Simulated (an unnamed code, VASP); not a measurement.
Two plane-wave programs on ScIn3Rh

```
Sc In Rh
1.0
     5.72667    0.00000    0.00000
    -2.86333    4.95944    0.00000
     0.00000    0.00000    4.89513
Sc In Rh
1 3 1
Direct
  0.00000 0.00000 0.50000
  0.50000 0.00000 0.00000
  0.00000 0.50000 0.00000
  0.50000 0.50000 0.00000
  0.00000 0.00000 0.00000
```

Alike in both runs: functional PBE; k mesh 6 × 6 × 4; occupations gaussian, width 0.1 eV; no spin polarisation.

The unnamed code relaxed the structure, and its values are those at the end. VASP's run is a single point on that final structure, the one shown.

```csv
,VASP,unnamed code
version,VASP 6.6.1,unnamed code
potentials or method,"VASP PAW PBE potentials, release 64 (Sc_sv, In_d, Rh_pv)","scalar-relativistic, plane waves, PAW"
plane-wave cutoff (eV),500,420
valence electrons in the cell,65,67
```

```tsv
	VASP	unnamed code	unnamed code less VASP
gap on the k mesh at the Fermi level (eV)	none	none	-
pressure (GPa)	-0.1	-0.2	-0.09
```

A gap of «none» marks a metal or a gap that the smearing closes. With one functional, cell and mesh, what is left measures potentials, basis and numerics. VASP's potentials hold 65 valence electrons a cell and the unnamed code's 67, so a difference there can come from the potentials and not from the codes.

Cost of the runs:

- unnamed code: 18 s of wall time on 1 thread of an Intel Xeon 6975P-C (Granite Rapids), started by `dft run input.yaml --threads 1 --pin off --max-ram 2560MiB --backend cpu --events-out ev --progress --plain --runs-dir out`.

Each run was timed once on a shared host, so it is rough. The unnamed code's time covers its whole relaxation, of 3 steps. The unnamed code was a development build. These times show the scale of the cost.
